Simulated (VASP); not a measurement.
# BeGa15HN16 (a cell with a defect) in VASP: a series of runs

The runs below take BeGa15HN16 (a cell with a defect) through single point, with PBE.

Everything below comes from runs of VASP 6.6.1. Logs are shortened: lines on timing, memory, paths and dates and some standing lists are left out, and cuts for length are marked.

### 1 The cell of the first run

The cell holds a defect, 33 atoms: a = 6.437 Å, b = 6.437 Å, c = 10.487 Å, α = 90.00°, β = 90.00°, γ = 120.00°.

### 2 Single point, PBE

The input, INCAR:

```
ALGO = Normal ; EDIFF = 1E-6
ENCUT = 520 ; GGA = PE
GGA_COMPAT = False ; ISIF = 2
ISMEAR = 0 ; LASPH = True
LCHARG = False ; LREAL = Auto
LWAVE = False ; NBANDS = 161
NELM = 120 ; PREC = Accurate
SIGMA = 0.01
```

The input, KPOINTS:

```
Automatic mesh
0
Gamma
  1 1 1
  0.25 0.25 0.25
```

The input, POSCAR:

```
BeGa15HN16
1.0
    6.4372426888      0.0000000007      0.0000000000
   -3.2186213488      5.5748157007      0.0000000000
    0.0000000000      0.0000000000     10.4870679900
Ga N Be H
15 16 1 1
Direct
    0.3408244924      0.1681455918      0.2410541566
    0.1628578739      0.3463192551      0.5050655274
    0.3479651465      0.1723989367      0.7443812931
    0.1692049171      0.3362108211      0.9981671376
    0.3370046570      0.6673369487      0.2485638348
    0.1584063750      0.8157243064      0.5047682297
    0.3422705919      0.6702009872      0.7524032667
    0.1685201193      0.8359277445      0.9981887309
    0.8354197777      0.1716036595      0.2550545994
    0.8377129555      0.1697585491      0.7479313637
    0.6707425779      0.3370670208      0.9980684743
    0.8331351836      0.6610465769      0.2550741766
    0.6681254399      0.8368435737      0.5015628868
    0.8363245963      0.6654246537      0.7481214436
    0.6723422659      0.8383043804      1.0015886473
    0.2596982511      0.1281475175      0.4263291716
    0.1684045528      0.3342371666      0.1875992619
    0.3385231662      0.1703214956      0.9357927416
    0.1750575917      0.3376323866      0.6905804454
    0.3363250197      0.6705453202      0.4382003650
    0.1664365192      0.8307041792      0.1874508261
    0.3389451050      0.6710442793      0.9400381781
    0.1731670979      0.8345869778      0.6900163347
    0.8223032793      0.1810794153      0.4450958575
    0.6710229322      0.3344173045      0.1867173355
    0.8365484781      0.1698651558      0.9373649058
    0.6784969336      0.3388155111      0.6766594848
    0.8157860936      0.6422539637      0.4440318934
    0.6733550166      0.8368281009      0.1919297400
    0.8359604237      0.6694204166      0.9373563372
    0.6729016827      0.8362717808      0.6896610981
    0.7317187869      0.3676272313      0.5137275967
    0.0838244237      0.0434389136      0.3923805341
```

Potentials or basis: VASP PAW PBE potentials, release 64 (Ga_d, N, Be, H).

On the command line:

```console
> cat potpaw_PBE.64/Ga_d/POTCAR potpaw_PBE.64/N/POTCAR potpaw_PBE.64/Be/POTCAR potpaw_PBE.64/H/POTCAR > POTCAR
> mpirun -np 1 vasp_std > vasp.out
```

OUTCAR:

```text
EDIFF = 1E-6
   ENCUT = 520
   GGA = PE
   ISIF = 2
   ISMEAR = 0
   LASPH = True
   LREAL = Auto
   NELM = 120
   PREC = Accurate

 ion  position               nearest neighbor table
   1  0.341  0.168  0.241-  25 1.93  21 1.96  17 1.97  16 1.99
   2  0.163  0.346  0.505-  20 1.94  19 1.95  16 1.98  24 2.00
   3  0.348  0.172  0.744-  19 1.97  23 1.97  27 1.97  18 2.01
   4  0.169  0.336  0.998-  26 1.96  22 1.96  18 1.98  17 1.99
   5  0.337  0.667  0.249-  17 1.96  29 1.97  21 1.97  20 1.99
   6  0.158  0.816  0.505-  20 1.93  23 1.95  16 1.96  28 2.01
[... 23 lines left out ...]
  30  0.836  0.669  0.937-  11 1.96   8 1.96  15 1.97  14 1.98
  31  0.673  0.836  0.690-  10 1.96   7 1.96  14 1.96  13 1.97
  32  0.732  0.368  0.514-  28 1.73  24 1.73  27 1.73
  33  0.084  0.043  0.392-  16 1.04

  LATTYP: Found a hexagonal cell.
 ALAT       =     6.4372426888
 C/A-ratio  =     1.6291242224

  Lattice vectors:

 A1 = (   6.4372426888,   0.0000000007,   0.0000000000)
 A2 = (  -3.2186213488,   5.5748157007,   0.0000000000)
 A3 = (   0.0000000000,   0.0000000000,  10.4870679900)

Analysis of symmetry for initial positions (statically):
=====================================================================
 Subroutine PRICEL returns:
 Original cell was already a primitive cell.

 Routine SETGRP: Setting up the symmetry group for a
 hexagonal supercell.

 Subroutine GETGRP returns: Found  1 space group operations
 (whereof  1 operations were pure point group operations)
 out of a pool of 24 trial point group operations.

The static configuration has the point symmetry C_1 .

Analysis of symmetry for dynamics (positions and initial velocities):
=====================================================================
 Subroutine PRICEL returns:
 Original cell was already a primitive cell.

 Routine SETGRP: Setting up the symmetry group for a
 hexagonal supercell.

 Subroutine GETGRP returns: Found  1 space group operations
 (whereof  1 operations were pure point group operations)
 out of a pool of 24 trial point group operations.

The dynamic configuration has the point symmetry C_1 .

 Subroutine INISYM returns: Found  1 space group operations
 (whereof  1 operations are pure point group operations),
 and found     1 'primitive' translations

----------------------------------------------------------------------------------------

                                     Primitive cell

  volume of cell :     376.3436

  direct lattice vectors                    reciprocal lattice vectors
     6.437242689  0.000000001  0.000000000     0.155346015  0.089689064  0.000000000
    -3.218621349  5.574815701  0.000000000    -0.000000000  0.179378127  0.000000000
     0.000000000  0.000000000 10.487067990     0.000000000  0.000000000  0.095355537

  length of vectors
     6.437242689  6.437242693 10.487067990     0.179378127  0.179378127  0.095355537

  position of ions in fractional coordinates (direct lattice)
     0.340824492  0.168145592  0.241054157
     0.162857874  0.346319255  0.505065527
     0.347965147  0.172398937  0.744381293
     0.169204917  0.336210821  0.998167138
     0.337004657  0.667336949  0.248563835
     0.158406375  0.815724306  0.504768230
[... 25 lines left out ...]
     0.731718787  0.367627231  0.513727597
     0.083824424  0.043438914  0.392380534

  ion indices of the primitive-cell ions
   primitive index   ion index
                 1           1
                 2           2
                 3           3
                 4           4
                 5           5
                 6           6
[... 25 lines left out ...]
                32          32
                33          33

----------------------------------------------------------------------------------------

 KPOINTS: Automatic mesh

Automatic generation of k-mesh.
 Grid dimensions read from file:
 generate k-points for:    1    1    1

 Generating k-lattice:

  Cartesian coordinates                     Fractional coordinates (reciprocal lattice)
     0.155346015  0.089689064  0.000000000     1.000000000  0.000000000  0.000000000
    -0.000000000  0.179378127  0.000000000    -0.000000000  1.000000000  0.000000000
     0.000000000  0.000000000  0.095355537     0.000000000  0.000000000  1.000000000

  Length of vectors
     0.179378127  0.179378127  0.095355537

  Shift w.r.t. Gamma in fractional coordinates (k-lattice)
     0.250000000  0.250000000  0.250000000

 Subroutine IBZKPT returns following result:
 ===========================================

 Found      6 irreducible k-points:

 Following reciprocal coordinates:
            Coordinates               Weight
  0.250000  0.250000  0.250000      2.000000
 -0.250000  0.500000  0.250000      2.000000
  0.500000  0.250000  0.250000      2.000000
 -0.250000 -0.250000  0.250000      2.000000
  0.250000  0.500000  0.250000      2.000000
  0.500000 -0.250000  0.250000      2.000000
   k-points           NKPTS =      6   k-points in BZ     NKDIM =      6   number of bands    NBANDS=    161
   number of dos      NEDOS =    301   number of ions     NIONS =     33
   total plane-waves  NPLWV = 184320
   dimension x,y,z NGX =    48 NGY =   48 NGZ =   80
   dimension x,y,z NGXF=    96 NGYF=   96 NGZF=  160
   ions per type =              15  16   1   1
   NGX,Y,Z   is equivalent  to a cutoff of  12.40, 12.40, 12.68 a.u.
   NGXF,Y,Z  is equivalent  to a cutoff of  24.79, 24.79, 25.36 a.u.
 SYSTEM =  unknown system
   PREC   = accura    normal or accurate (medium, high low for compatibility)
   ISTART =      0    job   : 0-new  1-cont  2-samecut
   ICHARG =      2    charge: 1-file 2-atom 10-const
   ISPIN  =      1    spin polarized calculation?
   LNONCOLLINEAR =      F non collinear calculations
   LSORBIT =      F    spin-orbit coupling
   LASPH  =      T    aspherical Exc in radial PAW
   ENCUT  =  520.0 eV  38.22 Ry    6.18 a.u.  11.97 11.97 19.50*2*pi/ulx,y,z
   NELM   =    120;   NELMIN=  2; NELMDL= -5     # of ELM steps
   EDIFF  = 0.1E-05   stopping-criterion for ELM
   LREAL  =      T    real-space projection
   EDIFFG = 0.1E-04   stopping-criterion for IOM
   NSW    =      0    number of steps for IOM
   IBRION =     -1    ionic relax: 0-MD 1-quasi-New 2-CG
   NFREE  =      0    steps in history (QN), initial steepest desc. (CG)
   ISIF   =      2    stress and relaxation
   ISYM   =      2    0-nonsym 1-usesym 2-fastsym
   POTIM  = 0.5000    time-step for ionic-motion
   TEBEG  =    0.0;   TEEND  =   0.0 temperature during run
   PSTRESS=    0.0 pullay stress
   NELECT =     278.0000    total number of electrons
   NUPDOWN=      -1.0000    fix difference up-down
   EMIN   =  10.00;   EMAX   =-10.00  energy-range for DOS
   EFERMI =   0.00;   METHOD = LEGACY
   ISMEAR =     0;   SIGMA  =   0.01  broadening in eV -4-tet -1-fermi 0-gaus
   EFERMI_NEDOS =   21; number of points for ismear=-14 and -15
   IALGO  =     38    algorithm
   IMIX   =      4    mixing-type and parameters
     AMIX     =   0.40;   BMIX     =  1.00
     AMIX_MAG =   1.60;   BMIX_MAG =  1.00
  volume/ion in A,a.u.               =      11.40        76.96
  Fermi-wavevector in a.u.,A,eV,Ry     =   1.479886  2.796579 29.797611  2.190063
  Thomas-Fermi vector in A             =   2.593988
   LORBIT       =      0    0 simple, 1 ext, 2 COOP (PROOUT), +10 PAW based schemes
   GGA     = PE    functional components
   LHFCALC =     F    Hartree Fock is set to
   AEXX    =    0.0000 exact exchange contribution
   IVDW    =     0    specifies the selected vdW correction
   LEPSILON=     F    determine dielectric tensor
   LRPA    =     F    only Hartree local field effects (RPA)
 non-spin polarized calculation
 Gauss-broadening in eV      SIGMA  =   0.01
  energy-cutoff  :      520.00
  volume of cell :      376.34
 maximum number of plane-waves:     10144
   NGX = 23   NGY = 23   NGZ = 39

 number of electron     278.0000030 magnetization

 Free energy of the ion-electron system (eV)
  ---------------------------------------------------
  ext. energy  EPLUGINS =         0.00000000
  ---------------------------------------------------
  free energy    TOTEN  =      -202.32080626 eV

  energy without entropy =     -202.32080626  energy(sigma->0) =     -202.32080626

 E-fermi :   4.2926     XC(G=0): -11.4091

 val. band max:        4.2482846565   @ k =   0.5000  -0.2500   0.2500
 cond. band min:       8.6890919326   @ k =   0.2500   0.5000   0.2500
 fundamental gap:      4.4408072761
 Fermi energy:         4.2925571964

 k-point     1 :       0.2500    0.2500    0.2500
  band No.  band energies     occupation
      1     -11.4502      2.00000
      2     -10.4975      2.00000
      3     -10.3682      2.00000
      4     -10.2902      2.00000
      5     -10.2281      2.00000
      6     -10.1551      2.00000
[... 143 lines left out ...]
    150      10.7508      0.00000
    151      10.7964      0.00000

 k-point     2 :      -0.2500    0.5000    0.2500
  band No.  band energies     occupation
      1     -11.4389      2.00000
      2     -10.5159      2.00000
      3     -10.3689      2.00000
      4     -10.2810      2.00000
      5     -10.2387      2.00000
      6     -10.1695      2.00000
[... 143 lines left out ...]
    150      10.6094      0.00000
    151      10.8297      0.00000

 k-point     3 :       0.5000    0.2500    0.2500
  band No.  band energies     occupation
      1     -11.4500      2.00000
      2     -10.5059      2.00000
      3     -10.3621      2.00000
      4     -10.2826      2.00000
      5     -10.2203      2.00000
      6     -10.1672      2.00000
[... 143 lines left out ...]
    150      10.6457      0.00000
    151      10.8142      0.00000

 k-point     4 :      -0.2500   -0.2500    0.2500
  band No.  band energies     occupation
      1     -11.4500      2.00000
      2     -10.5052      2.00000
      3     -10.3622      2.00000
      4     -10.2812      2.00000
      5     -10.2228      2.00000
      6     -10.1680      2.00000
[... 143 lines left out ...]
    150      10.6636      0.00000
    151      10.8291      0.00000

 k-point     5 :       0.2500    0.5000    0.2500
  band No.  band energies     occupation
      1     -11.4389      2.00000
      2     -10.5160      2.00000
      3     -10.3697      2.00000
      4     -10.2805      2.00000
      5     -10.2373      2.00000
      6     -10.1701      2.00000
[... 143 lines left out ...]
    150      10.6226      0.00000
    151      10.8301      0.00000

 k-point     6 :       0.5000   -0.2500    0.2500
  band No.  band energies     occupation
      1     -11.4502      2.00000
      2     -10.4983      2.00000
      3     -10.3690      2.00000
      4     -10.2893      2.00000
      5     -10.2264      2.00000
      6     -10.1560      2.00000
[... 143 lines left out ...]
    150      10.7354      0.00000
    151      10.7944      0.00000
 [bands above 151 left out]

------------------------ aborting loop because EDIFF is reached ----------------------------------------

  FORCE on cell =-STRESS in cart. coord.  units (eV):
  Direction    XX          YY          ZZ          XY          YZ          ZX
  --------------------------------------------------------------------------------------
  -------------------------------------------------------------------------------------
  Total       -4.4100961     -5.0787595     -0.2522917      0.7706002      0.6102310      0.9263042
  in kB      -18.7747497    -21.6213970     -1.0740613      3.2806147      2.5978879      3.9434809
  external PRESSURE =     -13.8234027 kB  Pullay stress =       0.0000000 kB

 VOLUME and BASIS-vectors are now :
 -----------------------------------------------------------------------------
  energy-cutoff  :      520.00
  volume of cell :      376.34
      direct lattice vectors                 reciprocal lattice vectors
     6.437242689  0.000000001  0.000000000     0.155346015  0.089689064  0.000000000
    -3.218621349  5.574815701  0.000000000    -0.000000000  0.179378127  0.000000000
     0.000000000  0.000000000 10.487067990     0.000000000  0.000000000  0.095355537

 POSITION                                       TOTAL-FORCE (eV/Angst)
 -----------------------------------------------------------------------------------
      1.65277      0.93738      2.52795        -0.047765      0.015263     -0.019947
     -0.06631      1.93067      5.29666         0.041560      0.010686     -0.013141
      1.68505      0.96109      7.80638        -0.044385      0.014654     -0.000878
      0.00708      1.87431     10.46785         0.055109     -0.020938      0.004722
      0.02148      3.72028      2.60671        -0.058883      0.041769      0.014304
     -1.60581      4.54751      5.29354         0.017337     -0.086806      0.004090
[... 25 lines left out ...]
      3.52700      2.04945      5.38750        -0.023943     -0.043616      0.060801
      0.39978      0.24216      4.11492         0.016589     -0.002685      0.010492
 -----------------------------------------------------------------------------------
    total drift:                               -0.004183     -0.005608     -0.004785

  FREE ENERGIE OF THE ION-ELECTRON SYSTEM (eV)
  ---------------------------------------------------
  free  energy   TOTEN  =      -202.3208062560 eV

  energy  without entropy=     -202.3208062560  energy(sigma->0) =     -202.32080626
```

Wall time 10 min (1 thread of Intel Xeon Platinum 8488C (Sapphire Rapids), shared host); peak memory 0.57 GiB.

What came out:

| Item | Value |
| --- | --- |
| Free energy | -202.3208 eV |
| Pressure | -1.4 GPa |
| Largest force | 0.263 eV/Å |
| Band gap on the k mesh | 4.44 eV |

Forces in eV/Å, atoms in the order of the input:
```
Ga  -0.048  0.015 -0.020
Ga   0.042  0.011 -0.013
Ga  -0.044  0.015 -0.001
Ga   0.055 -0.021  0.005
Ga  -0.059  0.042  0.014
Ga   0.017 -0.087  0.004
Ga  -0.054  0.042  0.003
Ga   0.054 -0.027  0.003
Ga  -0.062  0.037  0.032
Ga  -0.064  0.031 -0.003
Ga   0.053 -0.027 -0.005
Ga  -0.027  0.030 -0.031
Ga   0.034  0.013  0.028
Ga  -0.044  0.046 -0.011
Ga   0.054 -0.030 -0.002
N   -0.074  0.213 -0.010
N    0.001 -0.007 -0.017
N   -0.009 -0.004  0.007
N   -0.012 -0.001 -0.036
N    0.003 -0.135 -0.036
N    0.013  0.020 -0.012
N   -0.001 -0.014  0.006
N    0.031  0.016  0.052
N   -0.076  0.003 -0.099
N   -0.012  0.005  0.021
N    0.000  0.004 -0.011
N    0.004 -0.027 -0.021
N    0.241 -0.072  0.079
N    0.002 -0.031 -0.001
N   -0.008 -0.004  0.007
N   -0.002 -0.009 -0.005
Be  -0.024 -0.044  0.061
H    0.017 -0.003  0.010
```

Stress tensor (GPa, compression positive):
```
-1.88  0.33  0.39
 0.33 -2.16  0.26
 0.39  0.26 -0.11
```

Levels at points of the mesh, in eV from the valence-band top:
```tsv
k point	band 136	band 137	band 138	band 139	band 140	band 141	band 142	band 143
(0.25, 0.25, 0.25)	-0.50	-0.44	-0.13	0.00	4.48	5.15	5.27	5.43
```

Caveat: the k points lie up to 0.56 Å⁻¹ apart.

[end of part 1 of 2]
